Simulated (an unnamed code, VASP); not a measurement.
One calculation of Cu3O2, two programs

The input INCAR:

```
SYSTEM = Cu3O2
PREC = Accurate
ENCUT = 520
EDIFF = 1E-6
ISMEAR = 0
SIGMA = 0.1
LREAL = .False.
LASPH = .True.
NELM = 150
ALGO = Normal
ISIF = 2
LWAVE = .False.
LCHARG = .False.
ISPIN = 2
MAGMOM = 1 1 1 0 0
LORBIT = 11
LMAXMIX = 4
GGA = PE
NBANDS = 34
```

Contents of KPOINTS:

```
Automatic mesh
0
Gamma
  6 6 6
  0 0 0
```

Contents of POSCAR:

```
Cu3O2
1.0
   -2.0229818800      2.0229818800      3.6736168900
    2.0229818800     -2.0229818800      3.6736168900
    2.0229818800      2.0229818800     -3.6736168900
Cu O
3 2
Direct
    0.2500000000      0.7500000000      0.5000000000
    0.7500000000      0.2500000000      0.5000000000
    0.0000000000      0.0000000000      0.0000000000
    0.0000000000      0.5000000000      0.5000000000
    0.5000000000      0.0000000000      0.5000000000
```

Input for the unnamed code:

```yaml
crystal:
  lattice:
    - [-2.02298188, 2.02298188, 3.67361689]
    - [2.02298188, -2.02298188, 3.67361689]
    - [2.02298188, 2.02298188, -3.67361689]
  atoms:
    - { symbol: Cu, position: [0.25, 0.75, 0.5], spin: 1.0 }
    - { symbol: Cu, position: [0.75, 0.25, 0.5], spin: 1.0 }
    - { symbol: Cu, position: [0.0, 0.0, 0.0], spin: 1.0 }
    - { symbol: O, position: [0.0, 0.5, 0.5] }
    - { symbol: O, position: [0.5, 0.0, 0.5] }
basis:
  ecutwfc: 420
kpoints:
  mp_grid: { grid: [6, 6, 6] }
hamiltonian:
  xc: pbe
scf:
  occupations: { method: gaussian, width: 0.1 }
  lower_state_search: "off"
output:
  forces: true
  stress: true
  eigenvalues: true
  populations: true
magnetization:
  spin_polarized: true
```

Alike in both runs: task single point; functional PBE; k mesh 6 × 6 × 6; occupations gaussian, width 0.1 eV; collinear spin.

|  | VASP | unnamed code |
| --- | --- | --- |
| version | VASP 6.6.1 | unnamed code |
| potentials or method | VASP PAW PBE potentials, release 64 (Cu, O) | scalar-relativistic, plane waves, PAW |
| plane-wave cutoff (eV) | 520 | 420 |
| valence electrons in the cell | 45 | 69 |

```csv
,VASP,unnamed code,unnamed code less VASP
gap on the k mesh at the Fermi level (eV),none,none,-
pressure (GPa),1.5,0.8,-0.75
"traceless stress, the component that is largest in VASP (GPa)",0.10,-0.72,-0.826
net moment per atom (μB),0.00,0.00,0.000
```

A gap of «none» marks a metal or a gap that the smearing closes. VASP's potentials hold 45 valence electrons a cell and the unnamed code's 69, so a difference there can come from the potentials and not from the codes. The unnamed code's warnings: seeded moment not kept.

Cost of the runs:

|  | unnamed code | VASP |
| --- | --- | --- |
| wall time | 21 s | not given |
| run on | 1 thread | 1 core |
| processor | Intel Xeon at 2.7 GHz | Intel Xeon 6975P-C (Granite Rapids) |
| launch command | `dft run input.yaml --threads 1 --pin off --max-ram 2560MiB --backend cpu --events-out ev --progress --plain --runs-dir out` | `mpirun -np 1 vasp_std > vasp.out` |

Each time is that of a single run on a host shared with other jobs, which can slow it. A time includes anything else that the run computed. The unnamed code was a development build. These times show the scale of the cost.
